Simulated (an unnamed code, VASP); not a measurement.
## One calculation of Si, two programs

```xyz
2
Lattice="2.6511 0.0000 0.0000 -1.3255 2.2959 0.0000 0.0000 0.0000 4.5417" Properties=species:S:1:pos:R:3 pbc="T T T"
Si    0.1625    1.5306    1.1354
Si    1.1630    0.7653    3.4063
```

Change from the starting cell: mode 1 (-109.2 1/cm) frozen in, largest displacement +0.163 Å.

Alike in both runs: task single point; functional LDA; k mesh 24 × 24 × 14; occupations gaussian, width 0.15 eV; no spin polarisation.

```csv
,VASP,unnamed code
version,VASP 6.6.1,unnamed code
potentials or method,"VASP PAW LDA potentials, release 64 (Si)","scalar-relativistic, plane waves, PAW"
plane-wave cutoff (eV),520,420
valence electrons in the cell,8,8
```

VASP gave:

* gap on the k mesh at the Fermi level (eV): none
* pressure (GPa): 0.6
* traceless stress, the component that is largest in VASP (GPa): 0.26
* rms of the force components (eV/Å): 0.112

Problem. Which values does the unnamed code return?

Solution. gap on the k mesh at the Fermi level (eV): none; pressure (GPa): 0.5; traceless stress, the component that is largest in VASP (GPa): 0.26; rms of the force components (eV/Å): 0.111.

LDA's correlation is that of Perdew and Zunger in VASP and of Perdew and Wang (1992) in the unnamed code. Atom by atom the forces differ by 0.000 eV/Å (rms over components). A gap of «none» marks a metal or a gap that the smearing closes.

Run times:

- unnamed code: 15 s of wall time on 2 threads of an Intel Xeon Platinum 8259CL (Skylake/Cascade Lake), started by `dft run input.yaml --threads 2 --pin off --max-ram 5120MiB --backend cpu --events-out ev --progress --plain --runs-dir out`.

Each run was timed once on a shared host, so it is rough. A time includes anything else that the run computed. The unnamed code was a development build.
